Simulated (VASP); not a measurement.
# ZnS in VASP: single point with PBE

Aim: the single point of ZnS with PBE.

Everything below comes from runs of VASP 6.6.1. Logs are shortened: lines on timing, memory, paths and dates and some standing lists are left out, and cuts for length are marked.

**1. The cell of the first run**

The cell holds a slab with vacuum, 2 atoms: a = 3.886 Å, b = 3.886 Å, c = 24.739 Å, α = 90.00°, β = 90.00°, γ = 120.00°.

**2. Single point, PBE**

Input file INCAR:

```
PREC = Accurate
ENCUT = 400
EDIFF = 1E-6
ISMEAR = 0
SIGMA = 0.02
LREAL = False
LASPH = True
NELM = 120
ALGO = Normal
ISIF = 2
LWAVE = False
LCHARG = False
LDIPOL = True
IDIPOL = 3
DIPOL = 0.5 0.5 0.373
GGA = PE
NBANDS = 16
GGA_COMPAT = False
NELMDL = -8
```

Input file KPOINTS:

```
Automatic mesh
0
Gamma
  6 6 1
```

Input file POSCAR:

```
ZnS
1.0
    3.8860872160      0.0000003112      0.0000000000
   -1.9430438775      3.3654500948      0.0000000000
    0.0000000000      0.0000000000     24.7388720800
Zn S
1 1
Direct
    0.3333333333      0.6666666667      0.3732829525
    0.6666666667      0.3333333333      0.3732925575
```

Potentials or basis: VASP PAW PBE potentials, release 64 (Zn, S).

Started as:

```console
$ cat potpaw_PBE.64/Zn/POTCAR potpaw_PBE.64/S/POTCAR > POTCAR
$ mpirun -np 1 vasp_std > vasp.out
```

OUTCAR:

```text
PREC = Accurate
   ENCUT = 400
   EDIFF = 1E-6
   ISMEAR = 0
   LREAL = False
   LASPH = True
   NELM = 120
   ISIF = 2
   GGA = PE
   NELMDL = -8

 ion  position               nearest neighbor table
   1  0.333  0.667  0.373-   2 2.24   2 2.24   2 2.24
   2  0.667  0.333  0.373-   1 2.24   1 2.24   1 2.24

  LATTYP: Found a hexagonal cell.
 ALAT       =     3.8860872160
 C/A-ratio  =     6.3660105152

  Lattice vectors:

 A1 = (   3.8860872160,   0.0000003112,   0.0000000000)
 A2 = (  -1.9430438775,   3.3654500948,   0.0000000000)
 A3 = (   0.0000000000,   0.0000000000,  24.7388720800)

Analysis of symmetry for initial positions (statically):
=====================================================================
 Subroutine PRICEL returns:
 Original cell was already a primitive cell.

 Routine SETGRP: Setting up the symmetry group for a
 hexagonal supercell.

 Subroutine GETGRP returns: Found  6 space group operations
 (whereof  6 operations were pure point group operations)
 out of a pool of 24 trial point group operations.

The static configuration has the point symmetry C_3v.

Analysis of symmetry for dynamics (positions and initial velocities):
=====================================================================
 Subroutine PRICEL returns:
 Original cell was already a primitive cell.

 Routine SETGRP: Setting up the symmetry group for a
 hexagonal supercell.

 Subroutine GETGRP returns: Found  6 space group operations
 (whereof  6 operations were pure point group operations)
 out of a pool of 24 trial point group operations.

The dynamic configuration has the point symmetry C_3v.

 Subroutine INISYM returns: Found  6 space group operations
 (whereof  6 operations are pure point group operations),
 and found     1 'primitive' translations

----------------------------------------------------------------------------------------

                                     Primitive cell

  volume of cell :     323.5457

  direct lattice vectors                    reciprocal lattice vectors
     3.886087216  0.000000311  0.000000000     0.257328232  0.148568552  0.000000000
    -1.943043878  3.365450095  0.000000000    -0.000000024  0.297137062  0.000000000
     0.000000000  0.000000000 24.738872080     0.000000000  0.000000000  0.040422215

  length of vectors
     3.886087216  3.886087216 24.738872080     0.297137062  0.297137062  0.040422215

  position of ions in fractional coordinates (direct lattice)
     0.333333333  0.666666667  0.373282952
     0.666666667  0.333333333  0.373292558

[... 65 lines left out ...]
   ISYM   =      2    0-nonsym 1-usesym 2-fastsym
   POTIM  = 0.5000    time-step for ionic-motion
   TEBEG  =    0.0;   TEEND  =   0.0 temperature during run
   PSTRESS=    0.0 pullay stress
   NELECT =      18.0000    total number of electrons
   NUPDOWN=      -1.0000    fix difference up-down
   EMIN   =  10.00;   EMAX   =-10.00  energy-range for DOS
   EFERMI =   0.00;   METHOD = LEGACY
   ISMEAR =     0;   SIGMA  =   0.02  broadening in eV -4-tet -1-fermi 0-gaus
   EFERMI_NEDOS =   21; number of points for ismear=-14 and -15
   IALGO  =     38    algorithm
   IMIX   =      4    mixing-type and parameters
     AMIX     =   0.40;   BMIX     =  1.00
     AMIX_MAG =   1.60;   BMIX_MAG =  1.00
  volume/ion in A,a.u.               =     161.77      1091.70
  Fermi-wavevector in a.u.,A,eV,Ry     =   0.624962  1.181007  5.314134  0.390578
  Thomas-Fermi vector in A             =   1.685702
   LORBIT       =      0    0 simple, 1 ext, 2 COOP (PROOUT), +10 PAW based schemes
   GGA     = PE    functional components
   LHFCALC =     F    Hartree Fock is set to
   AEXX    =    0.0000 exact exchange contribution
   IVDW    =     0    specifies the selected vdW correction
   LEPSILON=     F    determine dielectric tensor
   LRPA    =     F    only Hartree local field effects (RPA)
 non-spin polarized calculation
 Gauss-broadening in eV      SIGMA  =   0.02
  energy-cutoff  :      400.00
  volume of cell :      323.55
 maximum number of plane-waves:      5899
 NGX is ok and might be reduce to    28
   NGX = 13   NGY = 13   NGZ = 81

 dipolmoment           0.000000      0.000000     -0.000058 electrons x Angstroem

 number of electron      18.0000012 magnetization

 dipolmoment           0.000000      0.000000      0.000056 electrons x Angstroem

 Free energy of the ion-electron system (eV)
  ---------------------------------------------------
  ext. energy  EPLUGINS =         0.00000000
  ---------------------------------------------------
  free energy    TOTEN  =        -6.39373575 eV

  energy without entropy =       -6.39373575  energy(sigma->0) =       -6.39373575

 E-fermi :  -4.9747     XC(G=0):  -1.6569

 val. band max:       -5.1111727133   @ k =   0.0000   0.0000   0.0000
 cond. band min:      -2.5598889502   @ k =   0.0000   0.0000   0.0000
 fundamental gap:      2.5512837632
 Fermi energy:        -4.9746777445

 k-point     1 :       0.0000    0.0000    0.0000
  band No.  band energies     occupation
      1     -17.2060      2.00000
      2     -11.3349      2.00000
      3     -11.3349      2.00000
      4     -10.7330      2.00000
      5     -10.7330      2.00000
      6     -10.6345      2.00000
[... 110 lines left out ...]
      3     -10.9239      2.00000
      4     -10.8718      2.00000
      5     -10.7780      2.00000
      6     -10.3544      2.00000
[... 8 lines left out ...]
     15       4.8944      0.00000
     16       4.9606      0.00000

------------------------ aborting loop because EDIFF is reached ----------------------------------------

 vacuum level on the upper side and lower side of the slab       (xc-potential included)        -0.006        -0.006

  FORCE on cell =-STRESS in cart. coord.  units (eV):
  Direction    XX          YY          ZZ          XY          YZ          ZX
  --------------------------------------------------------------------------------------
  -------------------------------------------------------------------------------------
  Total        0.0107727      0.0107727     -0.0609233      0.0000000     -0.0000000     -0.0000000
  in kB        0.0533456      0.0533456     -0.3016884      0.0000000     -0.0000000     -0.0000000
  external PRESSURE =      -0.0649991 kB  Pullay stress =       0.0000000 kB

 VOLUME and BASIS-vectors are now :
 -----------------------------------------------------------------------------
  energy-cutoff  :      400.00
  volume of cell :      323.55
      direct lattice vectors                 reciprocal lattice vectors
     3.886087216  0.000000311  0.000000000     0.257328232  0.148568552  0.000000000
    -1.943043878  3.365450095  0.000000000    -0.000000024  0.297137062  0.000000000
     0.000000000  0.000000000 24.738872080     0.000000000  0.000000000  0.040422215

 POSITION                                       TOTAL-FORCE (eV/Angst)
 -----------------------------------------------------------------------------------
     -0.00000      2.24363      9.23460        -0.000000      0.000000      0.000187
      1.94304      1.12182      9.23484         0.000000      0.000000     -0.000187
 -----------------------------------------------------------------------------------
    total drift:                               -0.000002      0.000001      0.000377

  FREE ENERGIE OF THE ION-ELECTRON SYSTEM (eV)
  ---------------------------------------------------
  free  energy   TOTEN  =        -6.3937357469 eV

  energy  without entropy=       -6.3937357469  energy(sigma->0) =       -6.39373575

 vacuum level on the upper side and lower side of the slab         0.928         0.927
```

OSZICAR:

```text
N       E                     dE             d eps       ncg     rms          rms(c)
DAV:   1     0.886636061335E+02    0.88664E+02   -0.54736E+03   224   0.643E+02
DAV:   2     0.442244697910E+01   -0.84241E+02   -0.81070E+02   280   0.167E+02
DAV:   3    -0.670626383806E+01   -0.11129E+02   -0.11071E+02   248   0.578E+01
[... 16 lines left out ...]
DAV:  20    -0.639372079529E+01   -0.41272E-04   -0.14698E-06   224   0.394E-03    0.238E-03
DAV:  21    -0.639372447853E+01   -0.36832E-05   -0.54357E-08   216   0.123E-03    0.894E-04
DAV:  22    -0.639373384254E+01   -0.93640E-05   -0.45242E-07   224   0.195E-03    0.299E-04
DAV:  23    -0.639373497487E+01   -0.11323E-05   -0.23044E-08   224   0.135E-03    0.340E-04
DAV:  24    -0.639373574691E+01   -0.77204E-06   -0.15439E-08   192   0.482E-04
   1 F= -.63937357E+01 E0= -.63937357E+01  d E =-.370530E-23
```

stdout:

```text
POSCAR found type information on POSCAR ZnS
 POSCAR found :  2 types and       2 ions
 scaLAPACK will be used
 LDA part: xc-table for (Slater+PW92), standard interpolation
 POSCAR, INCAR and KPOINTS ok, starting setup
 FFT: planning ... GRIDC
 FFT: planning ... GRID_SOFT
 FFT: planning ... GRID
 WAVECAR not read
 entering main loop
```

Run time: 77 s. Hardware: 1 thread of Intel Xeon Platinum 8259CL at 2.50GHz (Skylake/Cascade Lake), shared host; peak memory 0.34 GiB.

Results:

```yaml
Free_energy: -6.3937 eV
Band_gap_on_the_k_mesh: 2.55 eV
```
